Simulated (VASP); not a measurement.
InP, 2 atoms in the cell. Symmetry: Fmmm, No. 69, orthorhombic system. Conventional cell: a = 5.393 Å, b = 5.540 Å, c = 5.688 Å, α = 90.00°, β = 90.00°, γ = 90.00°. Within 3.6 Å of In (site symmetry mmm) lie 6 P at 2.70 to 2.84 Å. P (site symmetry mmm) has 6 In at 2.70 to 2.84 Å within 3.6 Å.  This cell differs from its parent crystal: strain +e along x and -e along y -0.0133, strain +e along z and -e/2 along x and y +0.0267.

* Program: VASP 6.6.1
* Task: single point
* Functional: PBE
* Potentials or basis: VASP PAW PBE potentials, release 64 (In_d, P)
* Cutoff: 520 eV
* k mesh: 18 × 18 × 18
* Occupations: gaussian, width 0.15 eV
* Spin: no spin polarisation
* Dipole correction: no
* Further INCAR settings: ALGO = Normal; EDIFF = 1e-06; NBANDS = 16

Potentials or basis: VASP PAW PBE potentials, release 64 (In_d, P).

Run with:

```bash
$ cat potpaw_PBE.64/In_d/POTCAR potpaw_PBE.64/P/POTCAR > POTCAR
$ mpirun -np 1 vasp_std > vasp.out
```

Hardware: 1 thread of Intel(R) Xeon(R) Platinum 8259CL CPU @ 2.50GHz (Skylake/Cascade Lake) (shared host).

**Question.** Estimate the wall time of this run.

**Answer.** It took 10 min on 1 thread of Intel(R) Xeon(R) Platinum 8259CL CPU @ 2.50GHz (Skylake/Cascade Lake) (shared host), peak memory 0.64 GiB. Counts: scf iterations 12, k points 865.
